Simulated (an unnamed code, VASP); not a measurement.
**LiBr: VASP beside the unnamed code**

File INCAR:

```
PREC = Accurate ; ENCUT = 750
EDIFF = 1E-6 ; ISMEAR = 0
SIGMA = 0.05 ; LREAL = False
LASPH = True ; NELM = 120
ALGO = Normal ; ISIF = 2
LWAVE = False ; LCHARG = False
GGA = PS ; NBANDS = 12
GGA_COMPAT = False
```

KPOINTS

```
Automatic mesh
0
Gamma
  8 8 8
```

Contents of POSCAR:

```
LiBr
1.0
    0.0000000000      2.5932269473      2.5932269473
    2.5932269473      0.0000000000      2.5932269473
    2.5932269473      2.5932269473      0.0000000000
Li Br
1 1
Direct
    0.0000000000      0.0000000000      0.0000000000
    0.5000000000      0.5000000000      0.5000000000
```

Input for the unnamed code:

```yaml
crystal:
  lattice:
    - [0.0, 2.5932269473, 2.5932269473]
    - [2.5932269473, 0.0, 2.5932269473]
    - [2.5932269473, 2.5932269473, 0.0]
  atoms:
    - { symbol: Li, position: [0.0, 0.0, 0.0] }
    - { symbol: Br, position: [0.5, 0.5, 0.5] }
basis:
  ecutwfc: 520.0
kpoints:
  mp_grid: { grid: [8, 8, 8] }
hamiltonian:
  xc: pbesol
  pseudopotentials: { kind: paw }
scf:
  occupations: { method: gaussian, width: 0.05 }
output:
  forces: true
  stress: true
  eigenvalues: true
```

Alike in both runs: task single point; functional PBEsol; k mesh 8 × 8 × 8; occupations gaussian, width 0.05 eV; no spin polarisation.

|  | VASP | unnamed code |
| --- | --- | --- |
| version | VASP 6.6.1 | unnamed code |
| potentials or method | VASP PAW PBE potentials, release 64 (Li_sv, Br), cutoff 750 eV | scalar-relativistic, plane waves, PAW |
| valence electrons in the cell | 10 | 10 |

The unnamed code gave:

| Item | Value |
| --- | --- |
| gap on the k mesh at the Fermi level (eV) | 5.53 |
| least direct gap on the mesh (eV) | 5.65 |
| pressure (GPa) | 4.8 |

Task: What did VASP give for the same quantities?

Result: gap on the k mesh at the Fermi level (eV): 5.52; least direct gap on the mesh (eV): 5.65; pressure (GPa): 4.8.

VASP's potentials were made for PBE, not for PBEsol.

Run times:

|  | VASP | unnamed code |
| --- | --- | --- |
| wall time | not given | 1.8 s |
| run on | 1 core | 1 thread |
| processor | Intel Xeon Platinum 8488C (Sapphire Rapids) | Arm Neoverse N1 |
| launch command | `mpirun -np 1 vasp_std > vasp.out` | `dft run input.yaml --threads 1 --pin off --max-ram 2048MiB --backend cpu --events-out ev --progress --plain --runs-dir out` |

Each run was timed once on a host shared with other jobs, which can slow it. A time includes anything else that the run computed. The unnamed code was a development build. These times show the scale of the cost.
